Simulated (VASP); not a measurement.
# LaAs in VASP: notebook

The runs below take LaAs through single point, with PBE, r2SCAN, PBEsol, LDA.

All numbers are computed with VASP 6.6.1; they aren't measurements. Logs are shortened: lines on timing, memory, paths and dates and some standing lists are left out, and cuts for length are marked.

### 1 The cell of the first run

The cell holds a slab with vacuum, 2 atoms: a = 4.953 Å, b = 4.953 Å, c = 24.600 Å, α = 90.00°, β = 90.00°, γ = 120.00°.

### 2 Single point, PBE

INCAR reads:

```
PREC = Accurate ; ENCUT = 400
EDIFF = 1E-6 ; ISMEAR = -1
SIGMA = 0.02 ; LREAL = False
LASPH = True ; NELM = 200
ALGO = Normal ; ISIF = 2
LWAVE = False ; LCHARG = False
LDIPOL = True ; IDIPOL = 3
DIPOL = 0.5 0.5 0.333 ; GGA = PE
NBANDS = 15 ; GGA_COMPAT = False
LMAXMIX = 6 ; NELMDL = -8
```

KPOINTS reads:

```
Automatic mesh
0
Gamma
  6 6 1
```

POSCAR reads:

```
LaAs
1.0
    4.9530742124      0.0000000000      0.0000000000
   -2.4765371062      4.2894880947      0.0000000000
    0.0000000000      0.0000000000     24.6000000000
La As
1 1
Direct
    0.3333333333      0.6666666667      0.3332530539
    0.6666666667      0.3333333333      0.3334136128
```

Potentials or basis: VASP PAW PBE potentials, release 64 (La, As).

Started as:

```console
$ cat potpaw_PBE.64/La/POTCAR potpaw_PBE.64/As/POTCAR > POTCAR
$ mpirun -np 1 vasp_std > vasp.out
```

OUTCAR:

```text
PREC = Accurate
   ENCUT = 400
   EDIFF = 1E-6
   ISMEAR = -1
   LREAL = False
   LASPH = True
   NELM = 200
   ISIF = 2
   GGA = PE
   NELMDL = -8

 ion  position               nearest neighbor table
   1  0.333  0.667  0.333-   2 2.86   2 2.86   2 2.86
   2  0.667  0.333  0.333-   1 2.86   1 2.86   1 2.86

  LATTYP: Found a hexagonal cell.
 ALAT       =     4.9530742124
 C/A-ratio  =     4.9666124401

  Lattice vectors:

 A1 = (   4.9530742124,   0.0000000000,   0.0000000000)
 A2 = (  -2.4765371062,   4.2894880947,   0.0000000000)
 A3 = (   0.0000000000,   0.0000000000,  24.6000000000)

Analysis of symmetry for initial positions (statically):
=====================================================================
 Subroutine PRICEL returns:
 Original cell was already a primitive cell.

 Routine SETGRP: Setting up the symmetry group for a
 hexagonal supercell.

 Subroutine GETGRP returns: Found  6 space group operations
 (whereof  6 operations were pure point group operations)
 out of a pool of 24 trial point group operations.

The static configuration has the point symmetry C_3v.

Analysis of symmetry for dynamics (positions and initial velocities):
=====================================================================
 Subroutine PRICEL returns:
 Original cell was already a primitive cell.

 Routine SETGRP: Setting up the symmetry group for a
 hexagonal supercell.

 Subroutine GETGRP returns: Found  6 space group operations
 (whereof  6 operations were pure point group operations)
 out of a pool of 24 trial point group operations.

The dynamic configuration has the point symmetry C_3v.

 Subroutine INISYM returns: Found  6 space group operations
 (whereof  6 operations are pure point group operations),
 and found     1 'primitive' translations

----------------------------------------------------------------------------------------

                                     Primitive cell

  volume of cell :     522.6554

  direct lattice vectors                    reciprocal lattice vectors
     4.953074212  0.000000000  0.000000000     0.201894815  0.116564026  0.000000000
    -2.476537106  4.289488095  0.000000000     0.000000000  0.233128051  0.000000000
     0.000000000  0.000000000 24.600000000     0.000000000  0.000000000  0.040650407

  length of vectors
     4.953074212  4.953074212 24.600000000     0.233128051  0.233128051  0.040650407

  position of ions in fractional coordinates (direct lattice)
     0.333333333  0.666666667  0.333253054
     0.666666667  0.333333333  0.333413613

  ion indices of the primitive-cell ions
   primitive index   ion index
                 1           1
                 2           2

----------------------------------------------------------------------------------------

 KPOINTS: Automatic mesh

Automatic generation of k-mesh.
 Grid dimensions read from file:
 generate k-points for:    6    6    1

 Generating k-lattice:

  Cartesian coordinates                     Fractional coordinates (reciprocal lattice)
     0.033649136  0.019427338  0.000000000     0.166666667 -0.000000000  0.000000000
     0.000000000  0.038854675  0.000000000     0.000000000  0.166666667  0.000000000
     0.000000000  0.000000000  0.040650407     0.000000000  0.000000000  1.000000000

  Length of vectors
     0.038854675  0.038854675  0.040650407

  Shift w.r.t. Gamma in fractional coordinates (k-lattice)
     0.000000000  0.000000000  0.000000000

 Subroutine IBZKPT returns following result:
 ===========================================

 Found      7 irreducible k-points:

 Following reciprocal coordinates:
            Coordinates               Weight
  0.000000  0.000000  0.000000      1.000000
  0.166667  0.000000  0.000000      6.000000
  0.333333  0.000000  0.000000      6.000000
  0.500000 -0.000000  0.000000      3.000000
  0.166667  0.166667  0.000000      6.000000
  0.333333  0.166667  0.000000     12.000000
  0.333333  0.333333  0.000000      2.000000
   k-points           NKPTS =      7   k-points in BZ     NKDIM =      7   number of bands    NBANDS=     15
   number of dos      NEDOS =    301   number of ions     NIONS =      2
   total plane-waves  NPLWV = 163840
   dimension x,y,z NGX =    32 NGY =   32 NGZ =  160
   dimension x,y,z NGXF=    64 NGYF=   64 NGZF=  320
   ions per type =               1   1
   NGX,Y,Z   is equivalent  to a cutoff of  10.74, 10.74, 10.81 a.u.
   NGXF,Y,Z  is equivalent  to a cutoff of  21.48, 21.48, 21.63 a.u.
 SYSTEM =  unknown system
   PREC   = accura    normal or accurate (medium, high low for compatibility)
   ISTART =      0    job   : 0-new  1-cont  2-samecut
   ICHARG =      2    charge: 1-file 2-atom 10-const
   ISPIN  =      1    spin polarized calculation?
   LNONCOLLINEAR =      F non collinear calculations
   LSORBIT =      F    spin-orbit coupling
   LASPH  =      T    aspherical Exc in radial PAW
   ENCUT  =  400.0 eV  29.40 Ry    5.42 a.u.   8.08  8.08 40.12*2*pi/ulx,y,z
   NELM   =    200;   NELMIN=  2; NELMDL= -8     # of ELM steps
   EDIFF  = 0.1E-05   stopping-criterion for ELM
   LREAL  =      F    real-space projection
   EDIFFG = 0.1E-04   stopping-criterion for IOM
   NSW    =      0    number of steps for IOM
   IBRION =     -1    ionic relax: 0-MD 1-quasi-New 2-CG
   NFREE  =      0    steps in history (QN), initial steepest desc. (CG)
   ISIF   =      2    stress and relaxation
   ISYM   =      2    0-nonsym 1-usesym 2-fastsym
   POTIM  = 0.5000    time-step for ionic-motion
   TEBEG  =    0.0;   TEEND  =   0.0 temperature during run
   PSTRESS=    0.0 pullay stress
   NELECT =      16.0000    total number of electrons
   NUPDOWN=      -1.0000    fix difference up-down
   EMIN   =  10.00;   EMAX   =-10.00  energy-range for DOS
   EFERMI =   0.00;   METHOD = LEGACY
   ISMEAR =    -1;   SIGMA  =   0.02  broadening in eV -4-tet -1-fermi 0-gaus
   EFERMI_NEDOS =   21; number of points for ismear=-14 and -15
   IALGO  =     38    algorithm
   IMIX   =      4    mixing-type and parameters
     AMIX     =   0.40;   BMIX     =  1.00
     AMIX_MAG =   1.60;   BMIX_MAG =  1.00
  volume/ion in A,a.u.               =     261.33      1763.53
  Fermi-wavevector in a.u.,A,eV,Ry     =   0.512125  0.967777  3.568434  0.262272
  Thomas-Fermi vector in A             =   1.525956
   LORBIT       =      0    0 simple, 1 ext, 2 COOP (PROOUT), +10 PAW based schemes
   GGA     = PE    functional components
   LHFCALC =     F    Hartree Fock is set to
   AEXX    =    0.0000 exact exchange contribution
   IVDW    =     0    specifies the selected vdW correction
   LEPSILON=     F    determine dielectric tensor
   LRPA    =     F    only Hartree local field effects (RPA)
 non-spin polarized calculation
  energy-cutoff  :      400.00
  volume of cell :      522.66
 maximum number of plane-waves:      9519
   NGX = 17   NGY = 17   NGZ = 81

 dipolmoment           0.000000      0.000000     -0.000000 electrons x Angstroem

 number of electron      15.9999999 magnetization

 dipolmoment           0.000000      0.000000      0.001946 electrons x Angstroem

 Free energy of the ion-electron system (eV)
  ---------------------------------------------------
  ext. energy  EPLUGINS =         0.00000000
  ---------------------------------------------------
  free energy    TOTEN  =       -10.52542676 eV

  energy without entropy =      -10.52542676  energy(sigma->0) =      -10.52542676

 E-fermi :  -2.0881     XC(G=0):  -1.7087

 val. band max:       -2.6138299826   @ k =   0.3333   0.3333   0.0000
 cond. band min:      -1.3754338167   @ k =   0.0000   0.0000   0.0000
 fundamental gap:      1.2383961659
 Fermi energy:        -2.0880869461

 k-point     1 :       0.0000    0.0000    0.0000
  band No.  band energies     occupation
      1     -35.2464      2.00000
      2     -19.1729      2.00000
      3     -18.8801      2.00000
      4     -18.8801      2.00000
      5     -11.5421      2.00000
      6      -3.9587      2.00000
      7      -3.9587      2.00000
      8      -3.0234      2.00000
      9      -1.3754      0.00000
     10      -0.4898      0.00000
     11      -0.4291      0.00000
     12      -0.4291      0.00000
     13      -0.4043      0.00000
     14      -0.4043      0.00000
     15      -0.3976      0.00000

 k-point     2 :       0.1667    0.0000    0.0000
  band No.  band energies     occupation
      1     -35.2449      2.00000
      2     -19.1700      2.00000
      3     -18.9329      2.00000
      4     -18.8890      2.00000
      5     -11.3973      2.00000
      6      -4.0489      2.00000
      7      -3.7230      2.00000
      8      -3.1383      2.00000
      9      -1.1940      0.00000
     10      -0.4643      0.00000
     11      -0.4577      0.00000
     12      -0.4259      0.00000
     13      -0.4051      0.00000
     14      -0.3818      0.00000
     15      -0.3527      0.00000

 k-point     3 :       0.3333    0.0000    0.0000
  band No.  band energies     occupation
      1     -35.2420      2.00000
      2     -19.1642      2.00000
      3     -19.0343      2.00000
      4     -18.9068      2.00000
      5     -11.1114      2.00000
      6      -4.0318      2.00000
      7      -3.3335      2.00000
      8      -3.1437      2.00000
      9      -0.8367      0.00000
     10      -0.5005      0.00000
     11      -0.4866      0.00000
     12      -0.4157      0.00000
     13      -0.4023      0.00000
     14      -0.3924      0.00000
     15      -0.3055      0.00000

 k-point     4 :       0.5000   -0.0000    0.0000
  band No.  band energies     occupation
      1     -35.2405      2.00000
      2     -19.1613      2.00000
      3     -19.0832      2.00000
      4     -18.9156      2.00000
      5     -10.9709      2.00000
      6      -3.8985      2.00000
      7      -3.4183      2.00000
      8      -2.7579      2.00000
      9      -0.7099      0.00000
     10      -0.5302      0.00000
     11      -0.4570      0.00000
     12      -0.4061      0.00000
     13      -0.3977      0.00000
     14      -0.3911      0.00000
     15      -0.2489      0.00000

 k-point     5 :       0.1667    0.1667    0.0000
  band No.  band energies     occupation
      1     -35.2427      2.00000
      2     -19.1657      2.00000
      3     -19.0034      2.00000
      4     -18.9087      2.00000
      5     -11.1807      2.00000
      6      -4.0748      2.00000
      7      -3.2940      2.00000
      8      -3.2819      2.00000
      9      -0.9333      0.00000
     10      -0.5315      0.00000
     11      -0.4767      0.00000
     12      -0.4472      0.00000
     13      -0.4064      0.00000
     14      -0.3722      0.00000
     15      -0.3027      0.00000

 k-point     6 :       0.3333    0.1667    0.0000
  band No.  band energies     occupation
      1     -35.2405      2.00000
      2     -19.1613      2.00000
      3     -19.0679      2.00000
      4     -18.9320      2.00000
      5     -10.9640      2.00000
      6      -3.9129      2.00000
      7      -3.3967      2.00000
      8      -2.7625      2.00000
      9      -0.7791      0.00000
     10      -0.7346      0.00000
     11      -0.5104      0.00000
     12      -0.4453      0.00000
     13      -0.3965      0.00000
     14      -0.3675      0.00000
     15      -0.3621      0.00000

 k-point     7 :       0.3333    0.3333    0.0000
  band No.  band energies     occupation
      1     -35.2398      2.00000
      2     -19.1599      2.00000
      3     -19.0733      2.00000
      4     -18.9563      2.00000
      5     -10.8857      2.00000
      6      -3.7817      2.00000
      7      -3.4106      2.00000
      8      -2.6138      2.00000
      9      -1.0249      0.00000
     10      -0.9539      0.00000
     11      -0.4462      0.00000
     12      -0.4408      0.00000
     13      -0.4241      0.00000
     14      -0.3538      0.00000
     15      -0.3336      0.00000

------------------------ aborting loop because EDIFF is reached ----------------------------------------

 vacuum level on the upper side and lower side of the slab       (xc-potential included)         0.002        -0.014

  FORCE on cell =-STRESS in cart. coord.  units (eV):
  Direction    XX          YY          ZZ          XY          YZ          ZX
  --------------------------------------------------------------------------------------
  -------------------------------------------------------------------------------------
  Total       -0.0026145     -0.0026145     -0.0121635      0.0000000      0.0000000     -0.0000000
  in kB       -0.0080146     -0.0080146     -0.0372867      0.0000000      0.0000000     -0.0000000
  external PRESSURE =      -0.0177720 kB  Pullay stress =       0.0000000 kB

 VOLUME and BASIS-vectors are now :
 -----------------------------------------------------------------------------
  energy-cutoff  :      400.00
  volume of cell :      522.66
      direct lattice vectors                 reciprocal lattice vectors
     4.953074212  0.000000000  0.000000000     0.201894815  0.116564026  0.000000000
    -2.476537106  4.289488095  0.000000000     0.000000000  0.233128051  0.000000000
     0.000000000  0.000000000 24.600000000     0.000000000  0.000000000  0.040650407

 POSITION                                       TOTAL-FORCE (eV/Angst)
 -----------------------------------------------------------------------------------
     -0.00000      2.85966      8.19803         0.000000      0.000000      0.000555
      2.47654      1.42983      8.20197        -0.000000     -0.000000     -0.000555
 -----------------------------------------------------------------------------------
    total drift:                                0.000000     -0.000000     -0.000006

  FREE ENERGIE OF THE ION-ELECTRON SYSTEM (eV)
  ---------------------------------------------------
  free  energy   TOTEN  =       -10.5254267599 eV

  energy  without entropy=      -10.5254267599  energy(sigma->0) =      -10.52542676

 vacuum level on the upper side and lower side of the slab         1.115         1.098
```

It used 83 s of CPU time on 1 thread of Intel Xeon 8481C (shared host).

What came out:

| Property | Result |
| --- | --- |
| Free energy | -10.5254 eV |
| Band gap on the k mesh | 1.24 eV (least direct gap 1.59 eV) |

Levels at points of the mesh, in eV from the valence-band top:
```tsv
k point	band 6	band 7	band 8	band 9	band 10	band 11
(0.00, 0.00, 0.00)	-1.34	-1.34	-0.41	1.24	2.12	2.18
(0.50, 0.00, 0.00)	-1.28	-0.80	-0.14	1.90	2.08	2.16
```

Caveat: spin-orbit coupling is left out, which moves the levels of the heavy elements.

### 3 Single point, r2SCAN

This run uses another cell than the first one.

POSCAR reads:

```
LaAs
1.0
    4.9471038796      0.0000000000      0.0000000000
   -2.4735519398      4.2843176349      0.0000000000
    0.0000000000      0.0000000000     24.6000000000
La As
1 1
Direct
    0.3333333333      0.6666666667      0.3332890364
    0.6666666667      0.3333333333      0.3333776303
```

INCAR.step1 reads:

```
SYSTEM = LaAs
  PREC = Accurate
  ENCUT = 440
  ISMEAR = 0
  SIGMA = 0.01
  LREAL = .FALSE.
  LASPH = .TRUE.
  NELM = 200
  LDIPOL = .TRUE.
  IDIPOL = 3
  DIPOL = 0.5 0.5 0.333
  NBANDS = 15
  GGA = PE
  ALGO = Normal
  EDIFF = 1E-5
  LWAVE = .TRUE.
  LCHARG = .FALSE.
  GGA_COMPAT = .FALSE.
  LMAXMIX = 6
  NELMDL = -8
```

INCAR.step2 reads:

```
SYSTEM = LaAs
  PREC = Accurate
  ENCUT = 440
  EDIFF = 1E-6
  ISMEAR = 0
  SIGMA = 0.01
  LREAL = .FALSE.
  LASPH = .TRUE.
  NELM = 200
  ALGO = Normal
  ISIF = 2
  LWAVE = .FALSE.
  LCHARG = .FALSE.
  LDIPOL = .TRUE.
  IDIPOL = 3
  DIPOL = 0.5 0.5 0.333
  METAGGA = R2SCAN
  LMIXTAU = .TRUE.
  NBANDS = 15
  ISTART = 1
  GGA_COMPAT = .FALSE.
  LMAXMIX = 6
```

KPOINTS reads:

```
Automatic mesh
0
G
  6 6 1
  0 0 0
```

Potentials or basis: VASP PAW PBE potentials, release 64 (La, As).

Started as:

```console
$ cat potpaw_PBE.64/La/POTCAR potpaw_PBE.64/As/POTCAR > POTCAR
$ cp INCAR.step1 INCAR
$ mpirun -np 1 vasp_std > vasp.out
$ cp INCAR.step2 INCAR
$ mpirun -np 1 vasp_std > vasp.out
```

Run time: 7.2 min. Hardware: 1 thread of Intel Xeon 8481C, shared host; peak memory 0.57 GiB.

It converged, with:

```yaml
Free_energy: -45.7861 eV
Band_gap_on_the_k_mesh: 1.63 eV (least direct gap 1.85 eV)
```

Levels at points of the mesh, in eV from the valence-band top:
| k point | band 6 | band 7 | band 8 | band 9 | band 10 | band 11 |
| --- | --- | --- | --- | --- | --- | --- |
| (0.00, 0.00, 0.00) | -1.41 | -1.41 | -0.43 | 1.63 | 2.56 | 2.65 |
| (0.50, 0.00, 0.00) | -1.31 | -0.82 | -0.15 | 2.25 | 2.52 | 2.61 |

Caveat: the PAW data sets were made with another functional, which shifts forces and pressure a little; spin-orbit coupling is left out, which moves the levels of the heavy elements.

(Continued in part 2 of 2.)
